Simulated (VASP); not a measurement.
A run of VASP 6.6.1:

The input INCAR:

```
PREC     = Accurate       # precision mode
ENCUT    = 520            # plane-wave cutoff, eV
EDIFF    = 1E-7           # SCF threshold, eV
ISMEAR   = -1             # smearing method
SIGMA    = 0.1            # smearing width, eV
LREAL    = False          # projectors in reciprocal space
LASPH    = True           # aspherical terms in the spheres
NELM     = 150            # most SCF steps
ALGO     = Normal         # electronic algorithm
ISIF     = 2              # what is computed and relaxed
LWAVE    = False          # write WAVECAR
LCHARG   = True           # write CHGCAR
MAGMOM   = 0 0 0 0 0 0    # initial moments
LORBIT   = 11             # projections on sites
LSORBIT  = True           # spin-orbit coupling
GGA_COMPAT= False        
LORBMOM  = True         
GGA      = PE             # functional
LVHAR    = True         
NBANDS   = 30             # bands
```

File KPOINTS:

```
Automatic mesh
0
Gamma
  5 5 5
  0 0.5 0
```

The input POSCAR:

```
GaSb
1.0
   -0.1086991800      3.1999519700      3.0542063800
    2.9967357000     -0.0110503400      2.9565575400
    3.0260572300      3.1316246600     -0.0403718600
Ga Sb
1 1
Direct
    0.0087620000      0.0425330000      0.9137500000
    0.2411410000      0.2423610000      0.2105120000
```

Potentials or basis: VASP PAW PBE potentials, release 64 (Ga_d, Sb).

Launch:

```console
$ cat potpaw_PBE.64/Ga_d/POTCAR potpaw_PBE.64/Sb/POTCAR > POTCAR
$ mpirun -np 1 vasp_ncl > vasp.out
```

Hardware: 1 thread of Intel(R) Xeon(R) Platinum 8259CL CPU @ 2.50GHz (Skylake/Cascade Lake), with other jobs on the host.

How long does it take, and how much memory?

It took 7.3 min on 1 thread of Intel(R) Xeon(R) Platinum 8259CL CPU @ 2.50GHz (Skylake/Cascade Lake), on a shared host, peak memory 0.54 GiB. Counts: scf iterations 13, k points 125.
